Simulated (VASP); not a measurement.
# Mg3W (P4/mmm) in VASP: single point with PBE

Aim: the single point of Mg3W with PBE.

Program: VASP 6.6.1. These are calculated values, not measurements. Logs are shortened: lines on timing, memory, paths and dates and some standing lists are left out, and cuts for length are marked.

**1. The cell of the first run**

The structure is tetragonal, space group P4/mmm (No. 123). The conventional cell has a = 4.454 Å, b = 4.454 Å, c = 3.850 Å, α = 90.00°, β = 90.00°, γ = 90.00°. Mg (site symmetry 4/mmm) has 10 Mg at 2.94 to 3.85 Å and 4 W at 3.15 Å within 3.9 Å. Within 3.9 Å of Mg (site symmetry mmm) lie 10 Mg at 2.94 to 3.85 Å and 4 W at 2.94 Å. W (site symmetry 4/mmm) has 12 Mg at 2.94 to 3.15 Å and 2 W at 3.85 Å within 3.9 Å.

The cell was generated, and may not be a known phase.

**2. Single point, PBE**

Input file INCAR:

```
SYSTEM = Mg3W
ALGO = Normal
EDIFF = 1E-6
ENCUT = 600
GGA = PE
GGA_COMPAT = .FALSE.
ISIF = 2
ISMEAR = 0
LASPH = .TRUE.
LCHARG = .FALSE.
LREAL = .FALSE.
LWAVE = .FALSE.
NBANDS = 18
NELM = 120
PREC = Accurate
SIGMA = 0.1
```

Input file KPOINTS:

```
k-points
0
G
  4 4 4
  0 0 0
```

Input file POSCAR:

```
Mg3W
1.0
    4.4543647100      0.0000000000      0.0000000000
    0.0000000000      4.4543647100      0.0000000000
    0.0000000000      0.0000000000      3.8501652900
Mg W
3 1
Direct
    0.5000000000      0.5000000000      0.0000000000
    0.0000000000      0.5000000000      0.5000000000
    0.5000000000      0.0000000000      0.5000000000
    0.0000000000      0.0000000000      0.0000000000
```

Potentials or basis: VASP PAW PBE potentials, release 64 (Mg, W_sv).

Command:

```
$ cat potpaw_PBE.64/Mg/POTCAR potpaw_PBE.64/W_sv/POTCAR > POTCAR
$ mpirun -np 1 vasp_std > vasp.out
```

OUTCAR:

```text
SYSTEM = Mg3W
   EDIFF = 1E-6
   ENCUT = 600
   GGA = PE
   ISIF = 2
   ISMEAR = 0
   LASPH = .TRUE.
   LREAL = .FALSE.
   NELM = 120
   PREC = Accurate

 ion  position               nearest neighbor table
   1  0.500  0.500  0.000-   2 2.94   3 2.94   2 2.94   3 2.94   3 2.94   3 2.94   2 2.94   2 2.94
                             4 3.15   4 3.15   4 3.15   4 3.15
   2  0.000  0.500  0.500-   1 2.94   4 2.94   1 2.94   4 2.94   4 2.94   4 2.94   1 2.94   1 2.94
                             3 3.15   3 3.15   3 3.15   3 3.15
   3  0.500  0.000  0.500-   1 2.94   4 2.94   1 2.94   4 2.94   1 2.94   1 2.94   4 2.94   4 2.94
                             2 3.15   2 3.15   2 3.15   2 3.15
   4  0.000  0.000  0.000-   2 2.94   3 2.94   2 2.94   3 2.94   2 2.94   2 2.94   3 2.94   3 2.94
                             1 3.15   1 3.15   1 3.15   1 3.15

  LATTYP: Found a simple tetragonal cell.
 ALAT       =     4.4543647100
 C/A-ratio  =     0.8643578918

  Lattice vectors:

 A1 = (   4.4543647100,   0.0000000000,   0.0000000000)
 A2 = (   0.0000000000,   4.4543647100,   0.0000000000)
 A3 = (   0.0000000000,   0.0000000000,   3.8501652900)

Analysis of symmetry for initial positions (statically):
=====================================================================
 Subroutine PRICEL returns:
 Original cell was already a primitive cell.

 Routine SETGRP: Setting up the symmetry group for a
 simple tetragonal supercell.

 Subroutine GETGRP returns: Found 16 space group operations
 (whereof 16 operations were pure point group operations)
 out of a pool of 16 trial point group operations.

The static configuration has the point symmetry D_4h.

Analysis of symmetry for dynamics (positions and initial velocities):
=====================================================================
 Subroutine PRICEL returns:
 Original cell was already a primitive cell.

 Routine SETGRP: Setting up the symmetry group for a
 simple tetragonal supercell.

 Subroutine GETGRP returns: Found 16 space group operations
 (whereof 16 operations were pure point group operations)
 out of a pool of 16 trial point group operations.

The dynamic configuration has the point symmetry D_4h.

 Subroutine INISYM returns: Found 16 space group operations
 (whereof 16 operations are pure point group operations),
 and found     1 'primitive' translations

----------------------------------------------------------------------------------------
[... 84 lines left out ...]
   ISPIN  =      1    spin polarized calculation?
   LNONCOLLINEAR =      F non collinear calculations
   LSORBIT =      F    spin-orbit coupling
   LASPH  =      T    aspherical Exc in radial PAW
   ENCUT  =  600.0 eV  44.10 Ry    6.64 a.u.   8.90  8.90  7.69*2*pi/ulx,y,z
   NELM   =    120;   NELMIN=  2; NELMDL= -5     # of ELM steps
   EDIFF  = 0.1E-05   stopping-criterion for ELM
   LREAL  =      F    real-space projection
[... 7 lines left out ...]
   TEBEG  =    0.0;   TEEND  =   0.0 temperature during run
   PSTRESS=    0.0 pullay stress
   NELECT =      20.0000    total number of electrons
   NUPDOWN=      -1.0000    fix difference up-down
   EMIN   =  10.00;   EMAX   =-10.00  energy-range for DOS
   EFERMI =   0.00;   METHOD = LEGACY
   ISMEAR =     0;   SIGMA  =   0.10  broadening in eV -4-tet -1-fermi 0-gaus
   EFERMI_NEDOS =   21; number of points for ismear=-14 and -15
   IALGO  =     38    algorithm
   IMIX   =      4    mixing-type and parameters
     AMIX     =   0.40;   BMIX     =  1.00
     AMIX_MAG =   1.60;   BMIX_MAG =  1.00
  volume/ion in A,a.u.               =      19.10       128.88
  Fermi-wavevector in a.u.,A,eV,Ry     =   1.047292  1.979095 14.923154  1.096821
  Thomas-Fermi vector in A             =   2.182166
   LORBIT       =      0    0 simple, 1 ext, 2 COOP (PROOUT), +10 PAW based schemes
   GGA     = PE    functional components
   LHFCALC =     F    Hartree Fock is set to
   AEXX    =    0.0000 exact exchange contribution
   IVDW    =     0    specifies the selected vdW correction
   LEPSILON=     F    determine dielectric tensor
   LRPA    =     F    only Hartree local field effects (RPA)
 non-spin polarized calculation
 Gauss-broadening in eV      SIGMA  =   0.10
  energy-cutoff  :      600.00
  volume of cell :       76.39
 maximum number of plane-waves:      2584
 NGX is ok and might be reduce to    36
   NGX = 17   NGY = 17   NGZ = 15

 number of electron      20.0000001 magnetization

 Free energy of the ion-electron system (eV)
  ---------------------------------------------------
  ext. energy  EPLUGINS =         0.00000000
  ---------------------------------------------------
  free energy    TOTEN  =       -15.17684276 eV

  energy without entropy =      -15.16274491  energy(sigma->0) =      -15.16979383

 E-fermi :   4.4636     XC(G=0):  -9.9717

 val. band max:        4.4389371749   @ k =   0.0000   0.0000   0.0000
 cond. band min:       4.4654866296   @ k =   0.5000   0.2500   0.0000
 fundamental gap:      0.0265494548
 Fermi energy:         4.4636029832

 k-point     1 :       0.0000    0.0000    0.0000
  band No.  band energies     occupation
      1     -69.3379      2.00000
      2     -33.5263      2.00000
      3     -33.5263      2.00000
      4     -33.4456      2.00000
      5      -2.9951      2.00000
      6       2.2870      2.00000
[... 355 lines left out ...]
      5       1.7653      2.00000
      6       1.7653      2.00000
[... 10 lines left out ...]
     17       8.5933      0.00000
     18      15.7825      0.00000

------------------------ aborting loop because EDIFF is reached ----------------------------------------

  FORCE on cell =-STRESS in cart. coord.  units (eV):
  Direction    XX          YY          ZZ          XY          YZ          ZX
  --------------------------------------------------------------------------------------
  -------------------------------------------------------------------------------------
  Total       -1.9554459     -1.9554459      1.0540428      0.0000000      0.0000000      0.0000000
  in kB      -41.0114822    -41.0114822     22.1063950      0.0000000      0.0000000      0.0000000
  external PRESSURE =     -19.9721898 kB  Pullay stress =       0.0000000 kB

 VOLUME and BASIS-vectors are now :
 -----------------------------------------------------------------------------
  energy-cutoff  :      600.00
  volume of cell :       76.39
      direct lattice vectors                 reciprocal lattice vectors
     4.454364710  0.000000000  0.000000000     0.224498905  0.000000000  0.000000000
     0.000000000  4.454364710  0.000000000     0.000000000  0.224498905  0.000000000
     0.000000000  0.000000000  3.850165290     0.000000000  0.000000000  0.259729109

 POSITION                                       TOTAL-FORCE (eV/Angst)
 -----------------------------------------------------------------------------------
      2.22718      2.22718      0.00000         0.000000      0.000000      0.000000
      0.00000      2.22718      1.92508         0.000000      0.000000      0.000000
      2.22718      0.00000      1.92508         0.000000      0.000000      0.000000
      0.00000      0.00000      0.00000         0.000000      0.000000      0.000000
 -----------------------------------------------------------------------------------
    total drift:                                0.000000     -0.000000     -0.000000

  FREE ENERGIE OF THE ION-ELECTRON SYSTEM (eV)
  ---------------------------------------------------
  free  energy   TOTEN  =       -15.1768427625 eV

  energy  without entropy=      -15.1627449070  energy(sigma->0) =      -15.16979383
```

stdout:

```text
POSCAR found type information on POSCAR MgW
 POSCAR found :  2 types and       4 ions
 scaLAPACK will be used
 LDA part: xc-table for (Slater+PW92), standard interpolation
 POSCAR, INCAR and KPOINTS ok, starting setup
 FFT: planning ... GRIDC
 FFT: planning ... GRID_SOFT
 FFT: planning ... GRID
 WAVECAR not read
 entering main loop
```

Wall time 18 s (1 thread of Intel Xeon 8481C, shared host); peak memory 0.2 GiB.

Results:

```
Free energy            : -15.1768 eV
Pressure               : -2.0 GPa
Band gap on the k mesh : zero (bands 10 and 11 overlap by 1.07 eV)
```

Caveat: the k points lie up to 0.41 Å⁻¹ apart, too coarse for converged energies and pressures of a metal; spin-orbit coupling is left out, which moves the levels of the heavy elements.

The gap in the log of VASP goes by the Fermi energy; the results here count the filled bands.